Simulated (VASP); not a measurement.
# KMgH3N2 (Pnma) in VASP: single point with PBE

Aim: the single point of KMgH3N2 with PBE.

Everything below comes from runs of VASP 6.6.1. Logs are shortened: lines on timing, memory, paths and dates and some standing lists are left out, and cuts for length are marked.

### 1 The cell of the first run

Symmetry: Pnma, No. 62, orthorhombic system. The conventional cell has a = 9.350 Å, b = 3.663 Å, c = 9.890 Å, α = 90.00°, β = 90.00°, γ = 90.00°. K (site symmetry m) has 13 H at 2.79 to 3.85 Å and 9 N at 2.92 to 4.01 Å and 5 Mg at 3.44 to 3.47 Å and 2 K at 3.66 Å within 4.1 Å. Mg (site symmetry m) has 4 N at 2.08 to 2.11 Å and 5 H at 2.68 to 2.94 Å and 2 Mg at 2.84 Å within 3.0 Å. Within 1.4 Å of H (site symmetry m) lie 1 N at 1.03 Å. Within 1.4 Å of H (site symmetry 1) lie 1 N at 1.03 Å. Within 1.4 Å of N (site symmetry m) lie 1 H at 1.03 Å. Within 1.4 Å of N (site symmetry m) lie 2 H at 1.03 Å.

### 2 Single point, PBE

INCAR reads:

```
PREC = Accurate ; ENCUT = 520
EDIFF = 1E-6 ; ISMEAR = -1
SIGMA = 0.02 ; LREAL = Auto
LASPH = True ; NELM = 60
ALGO = Normal ; ISIF = 2
LWAVE = False ; LCHARG = False
GGA = PE ; NBANDS = 68
```

KPOINTS reads:

```
Automatic mesh
0
Gamma
  3 8 3
```

POSCAR reads:

```
KMgH3N2
1.0
    9.3497000000      0.0000000000      0.0000000000
    0.0000000000      3.6631000000      0.0000000000
    0.0000000000      0.0000000000      9.8901000000
K Mg H N
4 4 12 8
Direct
    0.2263374579      0.7500000000      0.1624187954
    0.2736625421      0.2500000000      0.6624187954
    0.7263374579      0.7500000000      0.3375812046
    0.7736625421      0.2500000000      0.8375812046
    0.0352890097      0.2500000000      0.3951235419
    0.4647109903      0.7500000000      0.8951235419
    0.5352890097      0.2500000000      0.1048764581
    0.9647109903      0.7500000000      0.6048764581
    0.2347455088      0.7500000000      0.4530040511
    0.2652544912      0.2500000000      0.9530040511
    0.7347455088      0.7500000000      0.0469959489
    0.7652544912      0.2500000000      0.5469959489
    0.4424656739      0.0321704554      0.3608970571
    0.0575343261      0.9678295446      0.8608970571
    0.9424656739      0.4678295446      0.1391029429
    0.5575343261      0.5321704554      0.6391029429
    0.5575343261      0.9678295446      0.6391029429
    0.9424656739      0.0321704554      0.1391029429
    0.0575343261      0.5321704554      0.8608970571
    0.4424656739      0.4678295446      0.3608970571
    0.1247765550      0.7500000000      0.4547612353
    0.3752234450      0.2500000000      0.9547612353
    0.6247765550      0.7500000000      0.0452387647
    0.8752234450      0.2500000000      0.5452387647
    0.4846630605      0.2500000000      0.3094981102
    0.0153369395      0.7500000000      0.8094981102
    0.9846630605      0.2500000000      0.1905018898
    0.5153369395      0.7500000000      0.6905018898
```

Potentials or basis: VASP PAW PBE potentials, release 64 (K_sv, Mg, H, N).

Launch:

```console
cat potpaw_PBE.64/K_sv/POTCAR potpaw_PBE.64/Mg/POTCAR potpaw_PBE.64/H/POTCAR potpaw_PBE.64/N/POTCAR > POTCAR
mpirun -np 1 vasp_std > vasp.out
```

OUTCAR:

```text
PREC = Accurate
   ENCUT = 520
   EDIFF = 1E-6
   ISMEAR = -1
   LREAL = Auto
   LASPH = True
   NELM = 60
   ISIF = 2
   GGA = PE

 ion  position               nearest neighbor table
   1  0.226  0.750  0.162-   5 3.44   5 3.44   6 3.46   7 3.47   7 3.47
   2  0.274  0.250  0.662-   6 3.44   6 3.44   5 3.46   8 3.47   8 3.47
   3  0.726  0.750  0.338-   7 3.44   7 3.44   8 3.46   5 3.47   5 3.47
   4  0.774  0.250  0.838-   8 3.44   8 3.44   7 3.46   6 3.47   6 3.47
   5  0.035  0.250  0.395-  27 2.08  21 2.10  21 2.10  24 2.11   8 2.84   8 2.84   1 3.44   1 3.44
                             2 3.46   3 3.47   3 3.47
   6  0.465  0.750  0.895-  28 2.08  22 2.10  22 2.10  23 2.11   7 2.84   7 2.84   2 3.44   2 3.44
                             1 3.46   4 3.47   4 3.47
   7  0.535  0.250  0.105-  25 2.08  23 2.10  23 2.10  22 2.11   6 2.84   6 2.84   3 3.44   3 3.44
                             4 3.46   1 3.47   1 3.47
   8  0.965  0.750  0.605-  26 2.08  24 2.10  24 2.10  21 2.11   5 2.84   5 2.84   4 3.44   4 3.44
                             3 3.46   2 3.47   2 3.47
   9  0.235  0.750  0.453-  21 1.03
  10  0.265  0.250  0.953-  22 1.03
  11  0.735  0.750  0.047-  23 1.03
  12  0.765  0.250  0.547-  24 1.03
  13  0.442  0.032  0.361-  25 1.03
  14  0.058  0.968  0.861-  26 1.03
  15  0.942  0.468  0.139-  27 1.03
  16  0.558  0.532  0.639-  28 1.03
  17  0.558  0.968  0.639-  28 1.03
  18  0.942  0.032  0.139-  27 1.03
  19  0.058  0.532  0.861-  26 1.03
  20  0.442  0.468  0.361-  25 1.03
  21  0.125  0.750  0.455-   9 1.03   5 2.10   5 2.10   8 2.11
  22  0.375  0.250  0.955-  10 1.03   6 2.10   6 2.10   7 2.11
  23  0.625  0.750  0.045-  11 1.03   7 2.10   7 2.10   6 2.11
  24  0.875  0.250  0.545-  12 1.03   8 2.10   8 2.10   5 2.11
  25  0.485  0.250  0.309-  13 1.03  20 1.03   7 2.08
  26  0.015  0.750  0.809-  14 1.03  19 1.03   8 2.08
  27  0.985  0.250  0.191-  15 1.03  18 1.03   5 2.08
  28  0.515  0.750  0.691-  16 1.03  17 1.03   6 2.08

  LATTYP: Found a simple orthorhombic cell.
 ALAT       =     3.6631000000
 B/A-ratio  =     2.5524009719
 C/A-ratio  =     2.6999262919

  Lattice vectors:

 A1 = (   0.0000000000,  -3.6631000000,   0.0000000000)
 A2 = (   9.3497000000,   0.0000000000,   0.0000000000)
 A3 = (   0.0000000000,   0.0000000000,   9.8901000000)

Analysis of symmetry for initial positions (statically):
=====================================================================
 Subroutine PRICEL returns:
 Original cell was already a primitive cell.

 Routine SETGRP: Setting up the symmetry group for a
[... 174 lines left out ...]
   NFREE  =      0    steps in history (QN), initial steepest desc. (CG)
   ISIF   =      2    stress and relaxation
   ISYM   =      2    0-nonsym 1-usesym 2-fastsym
   POTIM  = 0.5000    time-step for ionic-motion
   TEBEG  =    0.0;   TEEND  =   0.0 temperature during run
   PSTRESS=    0.0 pullay stress
   NELECT =      96.0000    total number of electrons
   NUPDOWN=      -1.0000    fix difference up-down
   EMIN   =  10.00;   EMAX   =-10.00  energy-range for DOS
   EFERMI =   0.00;   METHOD = LEGACY
   ISMEAR =    -1;   SIGMA  =   0.02  broadening in eV -4-tet -1-fermi 0-gaus
   EFERMI_NEDOS =   21; number of points for ismear=-14 and -15
   IALGO  =     38    algorithm
   IMIX   =      4    mixing-type and parameters
     AMIX     =   0.40;   BMIX     =  1.00
     AMIX_MAG =   1.60;   BMIX_MAG =  1.00
  volume/ion in A,a.u.               =      12.10        81.64
  Fermi-wavevector in a.u.,A,eV,Ry     =   1.075349  2.032115 15.733450  1.156376
  Thomas-Fermi vector in A             =   2.211203
   LORBIT       =      0    0 simple, 1 ext, 2 COOP (PROOUT), +10 PAW based schemes
   GGA     = PE    functional components
   LHFCALC =     F    Hartree Fock is set to
   AEXX    =    0.0000 exact exchange contribution
   IVDW    =     0    specifies the selected vdW correction
   LEPSILON=     F    determine dielectric tensor
   LRPA    =     F    only Hartree local field effects (RPA)
 non-spin polarized calculation
  energy-cutoff  :      520.00
  volume of cell :      338.72
 maximum number of plane-waves:      9152
 NGX is ok and might be reduce to    70
   NGX = 35   NGY = 13   NGZ = 37

 number of electron      95.9999983 magnetization

 Free energy of the ion-electron system (eV)
  ---------------------------------------------------
  ext. energy  EPLUGINS =         0.00000000
  ---------------------------------------------------
  free energy    TOTEN  =      -131.38513277 eV

  energy without entropy =     -131.38513277  energy(sigma->0) =     -131.38513277

 E-fermi :   1.0828     XC(G=0):  -8.4361

 val. band max:        0.6191304300   @ k =   0.0000   0.0000   0.0000
 cond. band min:       2.4545754573   @ k =   0.0000   0.0000   0.0000
 fundamental gap:      1.8354450273
 Fermi energy:         1.0828064661

 k-point     1 :       0.0000    0.0000    0.0000
  band No.  band energies     occupation
      1     -28.9397      2.00000
      2     -28.9384      2.00000
      3     -28.9382      2.00000
      4     -28.9374      2.00000
      5     -14.9511      2.00000
      6     -14.8874      2.00000
[... 1249 lines left out ...]
     59       6.6099      0.00000
     60       6.6099      0.00000
 [bands above 60 left out]

------------------------ aborting loop because EDIFF is reached ----------------------------------------

  FORCE on cell =-STRESS in cart. coord.  units (eV):
  Direction    XX          YY          ZZ          XY          YZ          ZX
  --------------------------------------------------------------------------------------
  -------------------------------------------------------------------------------------
  Total        1.9704444      2.1346572      1.5314835      0.0000000      0.0000000      0.0000000
  in kB        9.3202514     10.0969823      7.2439556      0.0000000      0.0000000      0.0000000
  external PRESSURE =       8.8870631 kB  Pullay stress =       0.0000000 kB

 VOLUME and BASIS-vectors are now :
 -----------------------------------------------------------------------------
  energy-cutoff  :      520.00
  volume of cell :      338.72
      direct lattice vectors                 reciprocal lattice vectors
     9.349700000  0.000000000  0.000000000     0.106955303  0.000000000  0.000000000
     0.000000000  3.663100000  0.000000000     0.000000000  0.272992820  0.000000000
     0.000000000  0.000000000  9.890100000     0.000000000  0.000000000  0.101111212

 POSITION                                       TOTAL-FORCE (eV/Angst)
 -----------------------------------------------------------------------------------
      2.11619      2.74733      1.60634         0.002220     -0.000000     -0.000108
      2.55866      0.91578      6.55139        -0.002220     -0.000000     -0.000108
      6.79104      2.74733      3.33871         0.002220     -0.000000      0.000108
      7.23351      0.91578      8.28376        -0.002220     -0.000000      0.000108
      0.32994      0.91578      3.90781        -0.003596     -0.000000      0.003167
      4.34491      2.74733      8.85286         0.003596     -0.000000      0.003167
[... 20 lines left out ...]
      9.20630      0.91578      1.88408        -0.008248     -0.000000      0.003925
      4.81825      2.74733      6.82913         0.008248     -0.000000      0.003925
 -----------------------------------------------------------------------------------
    total drift:                                0.000000      0.000000      0.000000

  FREE ENERGIE OF THE ION-ELECTRON SYSTEM (eV)
  ---------------------------------------------------
  free  energy   TOTEN  =      -131.3851327720 eV

  energy  without entropy=     -131.3851327720  energy(sigma->0) =     -131.38513277
```

OSZICAR:

```text
N       E                     dE             d eps       ncg     rms          rms(c)
DAV:   1     0.609231479081E+03    0.60923E+03   -0.43854E+04  2720   0.126E+03
DAV:   2    -0.890382489363E+02   -0.69827E+03   -0.67118E+03  3376   0.329E+02
DAV:   3    -0.155596565047E+03   -0.66558E+02   -0.66090E+02  3712   0.944E+01
DAV:   4    -0.157483238651E+03   -0.18867E+01   -0.18814E+01  3720   0.171E+01
DAV:   5    -0.157623738877E+03   -0.14050E+00   -0.14046E+00  4360   0.304E+00    0.263E+01
DAV:   6    -0.132091949570E+03    0.25532E+02   -0.92957E+01  3208   0.275E+01    0.114E+01
DAV:   7    -0.131854636965E+03    0.23731E+00   -0.53190E+00  3480   0.643E+00    0.855E+00
DAV:   8    -0.131494633393E+03    0.36000E+00   -0.24034E+00  3268   0.556E+00    0.305E+00
DAV:   9    -0.131374326535E+03    0.12031E+00   -0.56662E-01  3456   0.235E+00    0.110E+00
DAV:  10    -0.131382444132E+03   -0.81176E-02   -0.51675E-02  3636   0.777E-01    0.454E-01
DAV:  11    -0.131384145318E+03   -0.17012E-02   -0.82228E-03  3328   0.310E-01    0.131E-01
DAV:  12    -0.131385006729E+03   -0.86141E-03   -0.24811E-03  3764   0.181E-01    0.928E-02
DAV:  13    -0.131385080007E+03   -0.73278E-04   -0.27802E-04  3392   0.657E-02    0.495E-02
DAV:  14    -0.131385133300E+03   -0.53293E-04   -0.12964E-04  3008   0.390E-02    0.179E-02
DAV:  15    -0.131385132615E+03    0.68471E-06   -0.18630E-05  3392   0.152E-02    0.573E-03
DAV:  16    -0.131385132772E+03   -0.15682E-06   -0.37748E-06  2640   0.781E-03
   1 F= -.13138513E+03 E0= -.13138513E+03  d E =-.844976E-11
```

It took 16 min on 1 thread of AMD EPYC 7R43 (Zen 3), shared host; peak memory 0.52 GiB.

What came out:

* Free energy: -131.3851 eV
* Pressure: 0.9 GPa
* Largest force: 0.015 eV/Å
* Band gap on the k mesh: 1.84 eV

Forces in eV/Å, atoms in the order of the input:
```
K    0.002  0.000  0.000
K   -0.002  0.000  0.000
K    0.002  0.000  0.000
K   -0.002  0.000  0.000
Mg  -0.004  0.000  0.003
Mg   0.004  0.000  0.003
Mg  -0.004  0.000 -0.003
Mg   0.004  0.000 -0.003
H    0.002  0.000  0.004
H   -0.002  0.000  0.004
H    0.002  0.000 -0.004
H   -0.002  0.000 -0.004
H    0.008 -0.013 -0.003
H   -0.008  0.013 -0.003
H    0.008  0.013  0.003
H   -0.008 -0.013  0.003
H   -0.008  0.013  0.003
H    0.008 -0.013  0.003
H   -0.008 -0.013 -0.003
H    0.008  0.013 -0.003
N   -0.007  0.000  0.000
N    0.007  0.000  0.000
N   -0.007  0.000  0.000
N    0.007  0.000  0.000
N   -0.008  0.000 -0.004
N    0.008  0.000 -0.004
N   -0.008  0.000  0.004
N    0.008  0.000  0.004
```

Levels at points of the mesh, in eV from the valence-band top:
```csv
k point,band 45,band 46,band 47,band 48,band 49,band 50,band 51,band 52
"(0.00, 0.00, 0.00)",-0.51,-0.44,-0.04,0.00,1.84,3.26,3.96,4.06
"(0.00, 0.50, 0.00)",-0.54,-0.54,-0.45,-0.45,4.51,4.51,4.74,4.74
```

Caveat: an odd mesh through Γ misses points on the zone boundary, where band edges can lie.
